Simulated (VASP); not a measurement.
A run of VASP 6.6.1 is set up as follows.

The input INCAR:

```
SYSTEM = InP
PREC = Accurate
ENCUT = 520
EDIFF = 1E-6
ISMEAR = 0
SIGMA = 0.1
LREAL = .False.
LASPH = .True.
NELM = 100
ALGO = Normal
ISIF = 2
LWAVE = .False.
LCHARG = .False.
GGA = PS
NBANDS = 36
```

File KPOINTS:

```
Automatic mesh
0
Gamma
  10 10 10
  0 0 0
```

POSCAR

```
InP
1.0
    0.0000000000      2.9392576383     -2.9392576383
    5.8785152766      0.0000000000      0.0000000000
   -2.9392576383     -5.8785152766     -2.9392576383
In P
3 3
Direct
    1.0000000000      0.0000000000      1.0000000000
    0.3333333333      0.3333333333      0.6666666667
    0.6666666667      0.6666666667      0.3333333333
    0.1666666667      0.4166666667      0.3333333333
    0.5000000000      0.7500000000      0.0000000000
    0.8333333333      0.0833333333      0.6666666667
```

Potentials or basis: VASP PAW PBE potentials, release 64 (In_d, P).

The run is started by

```bash
$ cat potpaw_PBE.64/In_d/POTCAR potpaw_PBE.64/P/POTCAR > POTCAR
$ mpirun -np 1 vasp_std > vasp.out
```

(1) Predict the pressure.

(2) What does it give for the band gap on the k mesh?

Answers

(1) 0.0 GPa.

(2) 0.57 eV.

Caveat: the PAW data sets were made with another functional, which shifts forces and pressure a little; spin-orbit coupling is left out, which moves the levels of the heavy elements.

Run time: the PBEsol single point behind this (6 atoms in its input) took 7.3 min (wall time) on one MPI rank of AMD EPYC 9R45 (Zen 5). The host was shared with other jobs, which can slow a run.
